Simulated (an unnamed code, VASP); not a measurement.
Be2SO3 in VASP and in the unnamed code

```xyz
6
Lattice="5.1469 0.0000 0.0000 -2.5735 4.4574 0.0000 0.0000 0.0000 3.1908" Properties=species:S:1:pos:R:3 pbc="T T T"
Be    0.0000    2.9716    1.5954
Be    2.5735    1.4858    1.5954
S     0.0000    0.0000    1.5954
O     2.5735    0.0000    1.5954
O    -1.2867    2.2287    1.5954
O     1.2867    2.2287    1.5954
```

Alike in both runs: task single point; functional PBE; k mesh 6 × 6 × 6; occupations gaussian, width 0.1 eV; collinear spin.

|  | VASP | unnamed code |
| --- | --- | --- |
| version | VASP 6.6.1 | unnamed code |
| potentials or method | VASP PAW PBE potentials, release 64 (Be, S, O) | scalar-relativistic, plane waves, PAW |
| plane-wave cutoff (eV) | 520 | 420 |
| valence electrons in the cell | 28 | 28 |

The unnamed code gave:

```
gap on the k mesh at the Fermi level (eV)                     : none
pressure (GPa)                                                : 0.3
traceless stress, the component that is largest in VASP (GPa) : -0.25
net moment per atom (μB)                                      : 0.09
size of the moment on the site where the two differ most (μB) : 0.36
```

Task: What did VASP give for the same quantities?

Result: gap on the k mesh at the Fermi level (eV): none; pressure (GPa): 0.1; traceless stress, the component that is largest in VASP (GPa): -0.18; net moment per atom (μB): 0.09; size of the moment on the site where the two differ most (μB): 0.31.

Site moments also hang on the region over which each program counts them. A gap of «none» marks a metal or a gap that the smearing closes.

Cost of the runs:

|  | VASP | unnamed code |
| --- | --- | --- |
| wall time | not given | 21 s |
| run on | 1 core | 1 thread |
| processor | Intel Xeon 6975P-C (Granite Rapids) | Intel Xeon at 2.5 GHz (Skylake/Cascade Lake) |
| launch command | `mpirun -np 1 vasp_std > vasp.out` | `dft run input.yaml --threads 1 --pin off --max-ram 2560MiB --backend cpu --events-out ev --progress --plain --runs-dir out` |

Each time is that of a single run on a shared host, so it is rough. A run may also have computed things that aren't shown. The unnamed code was a development build. These times show the scale of the cost.
